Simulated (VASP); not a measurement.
# Tb2N (P4_2/nmc) in VASP: further runs

Tb2N is run at these levels: PBE; tasks: relaxation of cell and atoms, single point.

Program: VASP 6.6.1. These are calculated values, not measurements. Logs are shortened: lines on timing, memory, paths and dates and some standing lists are left out, and cuts for length are marked.

### Step 1. The cell of the first run

The structure is tetragonal, space group P4_2/nmc (No. 137). Conventional cell: a = 3.677 Å, b = 3.677 Å, c = 11.415 Å, α = 90.00°, β = 90.00°, γ = 90.00°. Within 3.0 Å of Tb (site symmetry 2mm) lie 2 N at 2.24 Å. Within 3.0 Å of N (site symmetry -4m2) lie 4 Tb at 2.24 Å.

The cell was generated, and may not be a known phase.

### Step 2. Relaxation of cell and atoms, PBE

INCAR

```
PREC = Accurate
ENCUT = 600
EDIFF = 1E-7
ISMEAR = 0
SIGMA = 0.1
LREAL = False
LASPH = True
NELM = 200
ALGO = Normal
ISIF = 3
LWAVE = False
LCHARG = False
GGA = PE
IBRION = 2
NSW = 100
EDIFFG = -0.01
GGA_COMPAT = False
NELMIN = 4
LMAXMIX = 6
```

KPOINTS

```
Automatic mesh
0
Gamma
  10 10 4
```

POSCAR

```
Tb2N
1.0
    3.6767951061      0.0000000000      0.0000000000
    0.0000000000      3.6767951061      0.0000000000
    0.0000000000      0.0000000000     11.4145757400
Tb N
4 2
Direct
    0.0000000000      0.5000000000      0.1115860894
    0.0000000000      0.5000000000      0.6115860894
    0.5000000000      0.0000000000      0.3884139106
    0.5000000000      0.0000000000      0.8884139106
    0.0000000000      0.0000000000      0.0000000000
    0.5000000000      0.5000000000      0.5000000000
```

Potentials or basis: VASP PAW PBE potentials, release 64 (Tb_3, N), 4f in core.

Command:

```bash
cat potpaw_PBE.64/Tb_3/POTCAR potpaw_PBE.64/N/POTCAR > POTCAR
mpirun -np 1 vasp_std > vasp.out
```

OUTCAR:

```text
PREC = Accurate
   ENCUT = 600
   EDIFF = 1E-7
   ISMEAR = 0
   LREAL = False
   LASPH = True
   NELM = 200
   ISIF = 3
   GGA = PE
   IBRION = 2
   NSW = 100
   EDIFFG = -0.01
   NELMIN = 4

 ion  position               nearest neighbor table
   1  0.000  0.500  0.112-   5 2.24   5 2.24   4 3.64   4 3.64   4 3.64   4 3.64
   2  0.000  0.500  0.612-   6 2.24   6 2.24   3 3.64   3 3.64   3 3.64   3 3.64
   3  0.500  0.000  0.388-   6 2.24   6 2.24   2 3.64   2 3.64   2 3.64   2 3.64
   4  0.500  0.000  0.888-   5 2.24   5 2.24   1 3.64   1 3.64   1 3.64   1 3.64
   5  0.000  0.000  0.000-   1 2.24   4 2.24   1 2.24   4 2.24
   6  0.500  0.500  0.500-   2 2.24   3 2.24   3 2.24   2 2.24

  LATTYP: Found a simple tetragonal cell.
 ALAT       =     3.6767951061
 C/A-ratio  =     3.1044905714

  Lattice vectors:

 A1 = (   3.6767951061,   0.0000000000,   0.0000000000)
 A2 = (   0.0000000000,   3.6767951061,   0.0000000000)
 A3 = (   0.0000000000,   0.0000000000,  11.4145757400)

Analysis of symmetry for initial positions (statically):
=====================================================================
 Subroutine PRICEL returns:
 Original cell was already a primitive cell.

 Routine SETGRP: Setting up the symmetry group for a
 simple tetragonal supercell.

 Subroutine GETGRP returns: Found 16 space group operations
 (whereof  8 operations were pure point group operations)
 out of a pool of 16 trial point group operations.

The static configuration has the point symmetry D_2d.
 The point group associated with its full space group is D_4h.

Analysis of symmetry for dynamics (positions and initial velocities):
=====================================================================
 Subroutine PRICEL returns:
 Original cell was already a primitive cell.

 Routine SETGRP: Setting up the symmetry group for a
 simple tetragonal supercell.

 Subroutine GETGRP returns: Found 16 space group operations
 (whereof  8 operations were pure point group operations)
 out of a pool of 16 trial point group operations.

The dynamic configuration has the point symmetry D_2d.
 The point group associated with its full space group is D_4h.

 Subroutine INISYM returns: Found 16 space group operations
 (whereof  8 operations are pure point group operations),
 and found     1 'primitive' translations

----------------------------------------------------------------------------------------

                                     Primitive cell

  volume of cell :     154.3116

  direct lattice vectors                    reciprocal lattice vectors
     3.676795106  0.000000000  0.000000000     0.271975993  0.000000000  0.000000000
     0.000000000  3.676795106  0.000000000     0.000000000  0.271975993  0.000000000
     0.000000000  0.000000000 11.414575740     0.000000000  0.000000000  0.087607286

  length of vectors
     3.676795106  3.676795106 11.414575740     0.271975993  0.271975993  0.087607286

  position of ions in fractional coordinates (direct lattice)
     0.000000000  0.500000000  0.111586089
     0.000000000  0.500000000  0.611586089
     0.500000000  0.000000000  0.388413911
     0.500000000  0.000000000  0.888413911
     0.000000000  0.000000000  0.000000000
     0.500000000  0.500000000  0.500000000

  ion indices of the primitive-cell ions
   primitive index   ion index
                 1           1
                 2           2
                 3           3
                 4           4
                 5           5
                 6           6

----------------------------------------------------------------------------------------

 KPOINTS: Automatic mesh

Automatic generation of k-mesh.
 Grid dimensions read from file:
 generate k-points for:   10   10    4

 Generating k-lattice:

  Cartesian coordinates                     Fractional coordinates (reciprocal lattice)
     0.027197599  0.000000000  0.000000000     0.100000000  0.000000000  0.000000000
     0.000000000  0.027197599  0.000000000     0.000000000  0.100000000  0.000000000
     0.000000000  0.000000000  0.021901821     0.000000000  0.000000000  0.250000000

  Length of vectors
     0.027197599  0.027197599  0.021901821

  Shift w.r.t. Gamma in fractional coordinates (k-lattice)
     0.000000000  0.000000000  0.000000000

 Subroutine IBZKPT returns following result:
 ===========================================

 Found     63 irreducible k-points:

 Following reciprocal coordinates:
            Coordinates               Weight
  0.000000  0.000000  0.000000      1.000000
  0.100000  0.000000  0.000000      4.000000
  0.200000  0.000000  0.000000      4.000000
  0.300000  0.000000  0.000000      4.000000
  0.400000  0.000000  0.000000      4.000000
  0.500000  0.000000  0.000000      2.000000
[... 16 lines left out ...]
  0.100000  0.000000  0.250000      8.000000
  0.200000  0.000000  0.250000      8.000000
 [... further k-points ...]
   k-points           NKPTS =     63   k-points in BZ     NKDIM =     63   number of bands    NBANDS=     27
   number of dos      NEDOS =    301   number of ions     NIONS =      6
   total plane-waves  NPLWV =  86400
   dimension x,y,z NGX =    30 NGY =   30 NGZ =   96
   dimension x,y,z NGXF=    60 NGYF=   60 NGZF=  192
   ions per type =               4   2
   NGX,Y,Z   is equivalent  to a cutoff of  13.56, 13.56, 13.98 a.u.
   NGXF,Y,Z  is equivalent  to a cutoff of  27.13, 27.13, 27.96 a.u.
 SYSTEM =  unknown system
   PREC   = accura    normal or accurate (medium, high low for compatibility)
   ISTART =      0    job   : 0-new  1-cont  2-samecut
   ICHARG =      2    charge: 1-file 2-atom 10-const
   ISPIN  =      1    spin polarized calculation?
   LNONCOLLINEAR =      F non collinear calculations
   LSORBIT =      F    spin-orbit coupling
   LASPH  =      T    aspherical Exc in radial PAW
   ENCUT  =  600.0 eV  44.10 Ry    6.64 a.u.   7.34  7.34 22.80*2*pi/ulx,y,z
   NELM   =    200;   NELMIN=  4; NELMDL= -5     # of ELM steps
   EDIFF  = 0.1E-06   stopping-criterion for ELM
   LREAL  =      F    real-space projection
   EDIFFG = -.1E-01   stopping-criterion for IOM
   NSW    =    100    number of steps for IOM
   IBRION =      2    ionic relax: 0-MD 1-quasi-New 2-CG
   NFREE  =      1    steps in history (QN), initial steepest desc. (CG)
   ISIF   =      3    stress and relaxation
   ISYM   =      2    0-nonsym 1-usesym 2-fastsym
   POTIM  = 0.5000    time-step for ionic-motion
   TEBEG  =    0.0;   TEEND  =   0.0 temperature during run
   PSTRESS=    0.0 pullay stress
   NELECT =      46.0000    total number of electrons
   NUPDOWN=      -1.0000    fix difference up-down
   EMIN   =  10.00;   EMAX   =-10.00  energy-range for DOS
   EFERMI =   0.00;   METHOD = LEGACY
   ISMEAR =     0;   SIGMA  =   0.10  broadening in eV -4-tet -1-fermi 0-gaus
   EFERMI_NEDOS =   21; number of points for ismear=-14 and -15
   IALGO  =     38    algorithm
   IMIX   =      4    mixing-type and parameters
     AMIX     =   0.40;   BMIX     =  1.00
     AMIX_MAG =   1.60;   BMIX_MAG =  1.00
  volume/ion in A,a.u.               =      25.72       173.56
  Fermi-wavevector in a.u.,A,eV,Ry     =   1.093607  2.066617 16.272241  1.195976
  Thomas-Fermi vector in A             =   2.229895
   LORBIT       =      0    0 simple, 1 ext, 2 COOP (PROOUT), +10 PAW based schemes
   GGA     = PE    functional components
   LHFCALC =     F    Hartree Fock is set to
   AEXX    =    0.0000 exact exchange contribution
   IVDW    =     0    specifies the selected vdW correction
   LEPSILON=     F    determine dielectric tensor
   LRPA    =     F    only Hartree local field effects (RPA)
 conjugate gradient relaxation of ions
 non-spin polarized calculation
 Gauss-broadening in eV      SIGMA  =   0.10
  energy-cutoff  :      600.00
  volume of cell :      154.31
 maximum number of plane-waves:      5206
 NGX is ok and might be reduce to    30
   NGX = 15   NGY = 15   NGZ = 45

--------------------------------------- Ionic step        1  -------------------------------------------

 number of electron      46.0000003 magnetization

 Free energy of the ion-electron system (eV)
  ---------------------------------------------------
  ext. energy  EPLUGINS =         0.00000000
  ---------------------------------------------------
  free energy    TOTEN  =       -40.24967570 eV

  energy without entropy =      -40.23111600  energy(sigma->0) =      -40.24039585

------------------------ aborting loop because EDIFF is reached ----------------------------------------

  FORCE on cell =-STRESS in cart. coord.  units (eV):
  Direction    XX          YY          ZZ          XY          YZ          ZX
  --------------------------------------------------------------------------------------
  -------------------------------------------------------------------------------------
  Total        0.5203551      0.5203551      0.6465471      0.0000000      0.0000000      0.0000000
  in kB        5.4027116      5.4027116      6.7129301      0.0000000      0.0000000      0.0000000
  external PRESSURE =       5.8394511 kB  Pullay stress =       0.0000000 kB
[... 185 lines left out ...]
  energy  without entropy=      -40.2344242105  energy(sigma->0) =      -40.24370429

--------------------------------------- Ionic step        6  -------------------------------------------

 number of electron      46.0000004 magnetization

 Free energy of the ion-electron system (eV)
  ---------------------------------------------------
  ext. energy  EPLUGINS =         0.00000000
  ---------------------------------------------------
  free energy    TOTEN  =       -40.25333276 eV

  energy without entropy =      -40.23454207  energy(sigma->0) =      -40.24393741

 E-fermi :   2.8375     XC(G=0):  -9.4828

 val. band max:        2.8351163975   @ k =   0.4000   0.3000   0.0000
 cond. band min:       2.8462427571   @ k =   0.2000   0.1000   0.2500
 fundamental gap:      0.0111263596
 Fermi energy:         2.8374977502

 k-point     1 :       0.0000    0.0000    0.0000
  band No.  band energies     occupation
      1     -19.8952      2.00000
      2     -19.7978      2.00000
      3     -19.4477      2.00000
      4     -19.4477      2.00000
      5     -19.4324      2.00000
      6     -19.4226      2.00000
[... 709 lines left out ...]
     26       3.8898      0.00000
     27       4.8672      0.00000

 [... further k-points ...]
[... 5 lines left out ...]
  --------------------------------------------------------------------------------------
  -------------------------------------------------------------------------------------
  Total        0.0207576      0.0207576     -0.0084119      0.0000000     -0.0000000      0.0000000
  in kB        0.2149143      0.2149143     -0.0870927      0.0000000     -0.0000000      0.0000000
  external PRESSURE =       0.1142453 kB  Pullay stress =       0.0000000 kB
[... 21 lines left out ...]
  FREE ENERGIE OF THE ION-ELECTRON SYSTEM (eV)
  ---------------------------------------------------
  free  energy   TOTEN  =       -40.2533327598 eV

  energy  without entropy=      -40.2345420666  energy(sigma->0) =      -40.24393741

 reached required accuracy - stopping structural energy minimisation
```

It took 15 min on 1 thread of AMD EPYC 7R13 (Zen 3), shared host; peak memory 0.45 GiB.

Results:

```yaml
Free_energy: -40.2533 eV
Relaxed_volume: 25.79 Å³/atom
Relaxed_cell: a = 3.677 Å, b = 3.677 Å, c = 11.448 Å, α = 90.00°, β = 90.00°, γ = 90.00°
Space_group_after_relaxing_to_0.1_Å: P4_2/nmc (No. 137)
Energy_gained_by_relaxing: 0.6 meV/atom
Ionic_steps: 6
Pressure_after_relaxing: 0.0 GPa
Largest_force_after_relaxing: 0.004 eV/Å
Band_gap_on_the_k_mesh: zero (bands 23 and 24 overlap by 1.62 eV)
```

Forces on the atoms (eV/Å):
```
Tb   0.000  0.000  0.004
Tb   0.000  0.000  0.004
Tb   0.000  0.000 -0.004
Tb   0.000  0.000 -0.004
N    0.000  0.000  0.000
N    0.000  0.000  0.000
```

The path:
```
step  energy change (eV)  largest force (eV/Å)  pressure (GPa)  volume (Å³)
   1              0.0000                0.1388            0.58       154.31
   2             -0.0006                0.0574           -0.66       156.41
   3             -0.0030                0.0337           -0.08       155.42
   4             -0.0030                0.0358           -0.06       155.40
   5             -0.0033                0.0271           -0.04       155.22
   6             -0.0037                0.0039            0.01       154.75
```

Final structure:
```xyz
6
Lattice="3.6766 0.0000 0.0000 0.0000 3.6766 0.0000 0.0000 0.0000 11.4482" Properties=species:S:1:pos:R:3 pbc="T T T"
Tb    0.0000    1.8383    1.2871
Tb    0.0000    1.8383    7.0112
Tb    1.8383    0.0000    4.4370
Tb    1.8383    0.0000   10.1611
N     0.0000    0.0000   11.4482
N     1.8383    1.8383    5.7241
```

Caveat: spin-orbit coupling is left out, which moves the levels of the heavy elements; the 4f electrons are frozen in the core, so they carry no moment and show no levels; the run has no spin polarisation. Spin polarisation is off, so any magnetic state and its effect on volume and gap are missing.

[end of part 1 of 3]

The gap in the log of VASP goes by the Fermi energy; the results here count the filled bands.